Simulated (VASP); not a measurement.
# AlCu (R-3m) in VASP: single point with PBE

Aim: the single point of AlCu with PBE.

Program: VASP 6.6.1. These are calculated values, not measurements. Logs are shortened: lines on timing, memory, paths and dates and some standing lists are left out, and cuts for length are marked.

### 1 The cell of the first run

It takes space group R-3m (No. 166, trigonal). Conventional cell: a = 3.736 Å, b = 3.736 Å, c = 18.304 Å, α = 90.00°, β = 90.00°, γ = 120.00°. Al (site symmetry 3m) has 1 Al at 2.29 Å and 3 Cu at 2.29 Å within 3.0 Å. Cu (site symmetry 3m) has 1 Cu at 2.29 Å and 3 Al at 2.29 Å within 3.0 Å.

### 2 Single point, PBE

Contents of INCAR:

```
SYSTEM = AlCu
PREC = Accurate
ENCUT = 520
EDIFF = 1E-6
ISMEAR = 0
SIGMA = 0.1
LREAL = .FALSE.
LASPH = .TRUE.
NELM = 100
ALGO = Normal
ISIF = 2
LWAVE = .FALSE.
LCHARG = .TRUE.
GGA = PE
LELF = .TRUE.
LVHAR = .TRUE.
NBANDS = 22
```

Contents of KPOINTS:

```
regular mesh
0
G
  6 6 6
  0 0 0
```

Contents of POSCAR:

```
AlCu
1.0
    1.8681124400      1.0785552200      6.1012296700
   -1.8681124400      1.0785552200      6.1012296700
    0.0000000000     -2.1571104400      6.1012296700
Al Cu
2 2
Direct
    0.4375000000      0.4375000000      0.4375000000
    0.5625000000      0.5625000000      0.5625000000
    0.9375000000      0.9375000000      0.9375000000
    0.0625000000      0.0625000000      0.0625000000
```

Potentials or basis: VASP PAW PBE potentials, release 64 (Al, Cu).

Started as:

```sh
cat potpaw_PBE.64/Al/POTCAR potpaw_PBE.64/Cu/POTCAR > POTCAR
mpirun -np 1 vasp_std > vasp.out
```

OUTCAR:

```text
SYSTEM = AlCu
   PREC = Accurate
   ENCUT = 520
   EDIFF = 1E-6
   ISMEAR = 0
   LREAL = .FALSE.
   LASPH = .TRUE.
   NELM = 100
   ISIF = 2
   GGA = PE

 ion  position               nearest neighbor table
   1  0.438  0.438  0.438-   2 2.29   4 2.29   4 2.29   4 2.29
   2  0.562  0.562  0.562-   1 2.29   3 2.29   3 2.29   3 2.29
   3  0.938  0.938  0.938-   4 2.29   2 2.29   2 2.29   2 2.29
   4  0.062  0.062  0.062-   3 2.29   1 2.29   1 2.29   1 2.29

  LATTYP: Found a trigonal (rhomboedric) cell.
 ALAT       =     6.4713313110
 COS(alpha) =     0.8333333329

  Lattice vectors:

 A1 = (   1.8681124400,   1.0785552200,   6.1012296700)
 A2 = (  -1.8681124400,   1.0785552200,   6.1012296700)
 A3 = (   0.0000000000,  -2.1571104400,   6.1012296700)

Analysis of symmetry for initial positions (statically):
=====================================================================
 Subroutine PRICEL returns:
 Original cell was already a primitive cell.

 Routine SETGRP: Setting up the symmetry group for a
 trigonal (rhombohedral) supercell.

 Subroutine GETGRP returns: Found 12 space group operations
 (whereof 12 operations were pure point group operations)
 out of a pool of 12 trial point group operations.

The static configuration has the point symmetry D_3d.

Analysis of symmetry for dynamics (positions and initial velocities):
=====================================================================
 Subroutine PRICEL returns:
 Original cell was already a primitive cell.

 Routine SETGRP: Setting up the symmetry group for a
 trigonal (rhombohedral) supercell.

 Subroutine GETGRP returns: Found 12 space group operations
 (whereof 12 operations were pure point group operations)
 out of a pool of 12 trial point group operations.

The dynamic configuration has the point symmetry D_3d.

 Subroutine INISYM returns: Found 12 space group operations
 (whereof 12 operations are pure point group operations),
 and found     1 'primitive' translations

----------------------------------------------------------------------------------------

                                     Primitive cell

  volume of cell :      73.7588

  direct lattice vectors                    reciprocal lattice vectors
     1.868112440  1.078555220  6.101229670     0.267649842  0.154527709  0.054633795
    -1.868112440  1.078555220  6.101229670    -0.267649842  0.154527709  0.054633795
     0.000000000 -2.157110440  6.101229670     0.000000000 -0.309055417  0.054633795

  length of vectors
     6.471331311  6.471331311  6.471331311     0.313847260  0.313847260  0.313847260

  position of ions in fractional coordinates (direct lattice)
     0.437500000  0.437500000  0.437500000
     0.562500000  0.562500000  0.562500000
     0.937500000  0.937500000  0.937500000
     0.062500000  0.062500000  0.062500000

  ion indices of the primitive-cell ions
   primitive index   ion index
                 1           1
                 2           2
                 3           3
                 4           4

----------------------------------------------------------------------------------------

 KPOINTS: regular mesh

Automatic generation of k-mesh.
 Grid dimensions read from file:
 generate k-points for:    6    6    6

 Generating k-lattice:

  Cartesian coordinates                     Fractional coordinates (reciprocal lattice)
     0.044608307  0.025754618  0.009105633     0.166666667  0.000000000  0.000000000
    -0.044608307  0.025754618  0.009105633     0.000000000  0.166666667  0.000000000
     0.000000000 -0.051509236  0.009105633     0.000000000  0.000000000  0.166666667

  Length of vectors
     0.052307877  0.052307877  0.052307877

  Shift w.r.t. Gamma in fractional coordinates (k-lattice)
     0.000000000  0.000000000  0.000000000

 Subroutine IBZKPT returns following result:
 ===========================================

 Found     32 irreducible k-points:

 Following reciprocal coordinates:
            Coordinates               Weight
  0.000000  0.000000  0.000000      1.000000
  0.166667  0.000000 -0.000000      6.000000
  0.333333  0.000000 -0.000000      6.000000
  0.500000  0.000000 -0.000000      3.000000
  0.166667  0.166667 -0.000000      6.000000
  0.333333  0.166667 -0.000000     12.000000
[... 16 lines left out ...]
  0.500000  0.500000  0.166667      6.000000
 -0.333333  0.500000  0.166667     12.000000
 [... further k-points ...]
   k-points           NKPTS =     32   k-points in BZ     NKDIM =     32   number of bands    NBANDS=     22
   number of dos      NEDOS =    301   number of ions     NIONS =      4
   total plane-waves  NPLWV = 110592
   dimension x,y,z NGX =    48 NGY =   48 NGZ =   48
   dimension x,y,z NGXF=    96 NGYF=   96 NGZF=   96
   ions per type =               2   2
   NGX,Y,Z   is equivalent  to a cutoff of  12.33, 12.33, 12.33 a.u.
   NGXF,Y,Z  is equivalent  to a cutoff of  24.66, 24.66, 24.66 a.u.
 SYSTEM =  AlCu
   PREC   = accura    normal or accurate (medium, high low for compatibility)
   ISTART =      0    job   : 0-new  1-cont  2-samecut
   ICHARG =      2    charge: 1-file 2-atom 10-const
   ISPIN  =      1    spin polarized calculation?
   LNONCOLLINEAR =      F non collinear calculations
   LSORBIT =      F    spin-orbit coupling
   LASPH  =      T    aspherical Exc in radial PAW
   ENCUT  =  520.0 eV  38.22 Ry    6.18 a.u.  12.03 12.03 12.03*2*pi/ulx,y,z
   NELM   =    100;   NELMIN=  2; NELMDL= -5     # of ELM steps
   EDIFF  = 0.1E-05   stopping-criterion for ELM
   LREAL  =      F    real-space projection
   EDIFFG = 0.1E-04   stopping-criterion for IOM
   NSW    =      0    number of steps for IOM
   IBRION =     -1    ionic relax: 0-MD 1-quasi-New 2-CG
   NFREE  =      0    steps in history (QN), initial steepest desc. (CG)
   ISIF   =      2    stress and relaxation
   ISYM   =      2    0-nonsym 1-usesym 2-fastsym
   POTIM  = 0.5000    time-step for ionic-motion
   TEBEG  =    0.0;   TEEND  =   0.0 temperature during run
   PSTRESS=    0.0 pullay stress
   NELECT =      28.0000    total number of electrons
   NUPDOWN=      -1.0000    fix difference up-down
   EMIN   =  10.00;   EMAX   =-10.00  energy-range for DOS
   EFERMI =   0.00;   METHOD = LEGACY
   ISMEAR =     0;   SIGMA  =   0.10  broadening in eV -4-tet -1-fermi 0-gaus
   EFERMI_NEDOS =   21; number of points for ismear=-14 and -15
   IALGO  =     38    algorithm
   IMIX   =      4    mixing-type and parameters
     AMIX     =   0.40;   BMIX     =  1.00
     AMIX_MAG =   1.60;   BMIX_MAG =  1.00
  volume/ion in A,a.u.               =      18.44       124.44
  Fermi-wavevector in a.u.,A,eV,Ry     =   1.185376  2.240036 19.117771  1.405117
  Thomas-Fermi vector in A             =   2.321571
   LORBIT       =      0    0 simple, 1 ext, 2 COOP (PROOUT), +10 PAW based schemes
   GGA     = PE    functional components
   LHFCALC =     F    Hartree Fock is set to
   AEXX    =    0.0000 exact exchange contribution
   IVDW    =     0    specifies the selected vdW correction
   LEPSILON=     F    determine dielectric tensor
   LRPA    =     F    only Hartree local field effects (RPA)
 non-spin polarized calculation
 Gauss-broadening in eV      SIGMA  =   0.10
  energy-cutoff  :      520.00
  volume of cell :       73.76
 maximum number of plane-waves:      2005
   NGX = 25   NGY = 25   NGZ = 25

 number of electron      27.9999988 magnetization

 Free energy of the ion-electron system (eV)
  ---------------------------------------------------
  ext. energy  EPLUGINS =         0.00000000
  ---------------------------------------------------
  free energy    TOTEN  =       -11.60884742 eV

  energy without entropy =      -11.59417992  energy(sigma->0) =      -11.60151367

 E-fermi :   4.8821     XC(G=0):  -9.8319

 val. band max:        4.8751224416   @ k =   0.3333   0.1667  -0.0000
 cond. band min:       4.8833320991   @ k =  -0.1667   0.1667   0.0000
 fundamental gap:      0.0082096576
 Fermi energy:         4.8821454615

 k-point     1 :       0.0000    0.0000    0.0000
  band No.  band energies     occupation
      1      -3.8233      2.00000
      2      -0.9046      2.00000
      3       0.6811      2.00000
      4       1.0864      2.00000
      5       1.0864      2.00000
      6       1.1599      2.00000
[... 14 lines left out ...]
     21      11.8854      0.00000
     22      12.3713      0.00000

 k-point     2 :       0.1667    0.0000   -0.0000
  band No.  band energies     occupation
      1      -3.4383      2.00000
      2      -0.6355      2.00000
      3       0.7543      2.00000
      4       0.9384      2.00000
      5       1.0576      2.00000
      6       1.1627      2.00000
[... 14 lines left out ...]
     21      13.1234      0.00000
     22      13.3067      0.00000

 k-point     3 :       0.3333    0.0000   -0.0000
  band No.  band energies     occupation
      1      -2.3431      2.00000
      2      -0.0823      2.00000
      3       0.7597      2.00000
      4       0.8844      2.00000
      5       1.1294      2.00000
      6       1.1934      2.00000
[... 14 lines left out ...]
     21      13.0134      0.00000
     22      14.2917      0.00000
[... 476 lines left out ...]
 k-point    23 :       0.5000    0.5000    0.1667
  band No.  band energies     occupation
      1      -2.0221      2.00000
      2      -0.7664      2.00000
      3       0.8633      2.00000
      4       0.8957      2.00000
      5       1.0467      2.00000
      6       1.1533      2.00000
[... 14 lines left out ...]
     21      12.3423      0.00000
     22      12.6809      0.00000

 k-point    24 :      -0.3333    0.5000    0.1667
  band No.  band energies     occupation
      1      -1.2413      2.00000
      2      -0.0140      2.00000
      3       0.8262      2.00000
      4       0.8928      2.00000
      5       1.0335      2.00000
      6       1.0686      2.00000
[... 14 lines left out ...]
     21      11.7449      0.00000
     22      14.0771      0.00000

 [... further k-points ...]

------------------------ aborting loop because EDIFF is reached ----------------------------------------

  FORCE on cell =-STRESS in cart. coord.  units (eV):
  Direction    XX          YY          ZZ          XY          YZ          ZX
  --------------------------------------------------------------------------------------
  -------------------------------------------------------------------------------------
  Total        4.5049596      4.5049596      8.5074791      0.0000000      0.0000000      0.0000000
  in kB       97.8559998     97.8559998    184.7980777      0.0000000      0.0000000      0.0000000
  external PRESSURE =     126.8366924 kB  Pullay stress =       0.0000000 kB

 VOLUME and BASIS-vectors are now :
 -----------------------------------------------------------------------------
  energy-cutoff  :      520.00
  volume of cell :       73.76
      direct lattice vectors                 reciprocal lattice vectors
     1.868112440  1.078555220  6.101229670     0.267649842  0.154527709  0.054633795
    -1.868112440  1.078555220  6.101229670    -0.267649842  0.154527709  0.054633795
     0.000000000 -2.157110440  6.101229670     0.000000000 -0.309055417  0.054633795

 POSITION                                       TOTAL-FORCE (eV/Angst)
 -----------------------------------------------------------------------------------
      0.00000      0.00000      8.00786         0.000000      0.000000     -1.712456
      0.00000      0.00000     10.29583         0.000000      0.000000      1.712456
      0.00000      0.00000     17.15971         0.000000     -0.000000      0.570153
      0.00000      0.00000      1.14398         0.000000      0.000000     -0.570153
 -----------------------------------------------------------------------------------
    total drift:                               -0.000000     -0.000000      0.000000

  FREE ENERGIE OF THE ION-ELECTRON SYSTEM (eV)
  ---------------------------------------------------
  free  energy   TOTEN  =       -11.6088474196 eV

  energy  without entropy=      -11.5941799162  energy(sigma->0) =      -11.60151367
```

It took 4.2 min on 1 thread of AMD EPYC 7R13, shared host; peak memory 0.31 GiB.

Results:

* Free energy: -11.6088 eV
* Pressure: 12.7 GPa
* Largest force: 1.712 eV/Å
* Band gap on the k mesh: zero (bands 14 and 15 overlap by 4.95 eV)

Forces in eV/Å, atoms in the order of the input:
```
Al   0.000  0.000 -1.712
Al   0.000  0.000  1.712
Cu   0.000  0.000  0.570
Cu   0.000  0.000 -0.570
```

Caveat: the cell stands under pressure; forces of over 1 eV/Å act on the atoms, so gaps and moduli don't describe the material at rest.
